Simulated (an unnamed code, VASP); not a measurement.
**B2P3: VASP beside the unnamed code**

The input INCAR:

```
PREC = Accurate
ENCUT = 910
EDIFF = 1E-7
ISMEAR = 0
SIGMA = 0.1
LREAL = F
LASPH = T
NELM = 120
ALGO = Normal
ISIF = 3
LWAVE = F
LCHARG = F
GGA = PE
IBRION = 2
NSW = 90
EDIFFG = -0.04
GGA_COMPAT = F
NELMIN = 4
```

KPOINTS

```
regular mesh
0
Gamma
  6 6 4
```

File POSCAR:

```
B2P3
1.0
    3.7381650000      0.0000000000      0.0000000000
   -1.8690825000      3.2373458600      0.0000000000
    0.0000000000      0.0000000000      6.0135170900
B P
2 3
Direct
    0.3333333300      0.6666666700      0.8330824800
    0.6666666700      0.3333333300      0.8330824800
    0.3333333300      0.6666666700      0.3743722500
    0.6666666700      0.3333333300      0.3743722500
    0.0000000000      0.0000000000      0.6352225800
```

Input for the unnamed code:

```yaml
crystal:
  lattice:
    - [3.738165, 0.0, 0.0]
    - [-1.8690825, 3.23734586, 0.0]
    - [0.0, 0.0, 6.01351709]
  atoms:
    - { symbol: B, position: [0.33333333, 0.66666667, 0.83308248] }
    - { symbol: B, position: [0.66666667, 0.33333333, 0.83308248] }
    - { symbol: P, position: [0.33333333, 0.66666667, 0.37437225] }
    - { symbol: P, position: [0.66666667, 0.33333333, 0.37437225] }
    - { symbol: P, position: [0.0, 0.0, 0.63522258] }
basis:
  ecutwfc: 420
kpoints:
  mp_grid: { grid: [6, 6, 4] }
hamiltonian:
  xc: pbe
scf:
  occupations: { method: gaussian, width: 0.1 }
  lower_state_search: "off"
output:
  forces: true
  stress: true
  eigenvalues: true
relax:
  adjacent_minimum: "off"
  f_tol: 0.04
  max_steps: 70
  cell: { stress_tol: 0.4 }
```

Alike in both runs: task relaxation of cell and atoms; functional PBE; k mesh 6 × 6 × 4; occupations gaussian, width 0.1 eV; no spin polarisation.

|  | VASP | unnamed code |
| --- | --- | --- |
| version | VASP 6.6.1 | unnamed code |
| potentials or method | VASP PAW PBE potentials, release 64 (B_h, P), cutoff 910 eV | scalar-relativistic, plane waves, PAW |
| valence electrons in the cell | 21 | 21 |

```tsv
	VASP	unnamed code	unnamed code less VASP
gap on the k mesh at the Fermi level, each at its own relaxed structure (eV)	none	none	-
relaxed volume (Å³/atom)	11.55	11.44	-0.109
relaxed cell length with the largest relative difference (Å)	4.505	4.135	-0.3701
```

A gap of «none» marks a metal or a gap that the smearing closes. One of these differences is far larger than is usual between the two programs; its cause wasn't traced.

Noted on VASP's run: the volume moved by over 15 %; too few bands were computed for a metal, which touches its energy and stress.

Time and hardware:

- unnamed code: 80 s of wall time on 1 thread of an AMD EPYC (Zen 3), started by `dft run input.yaml --threads 1 --pin off --max-ram 2560MiB --backend cpu --events-out ev --progress --plain --runs-dir out`.

Each run was timed once on a host shared with other jobs, which can slow it. The unnamed code's time covers its whole relaxation, of 13 steps. The unnamed code was a development build.
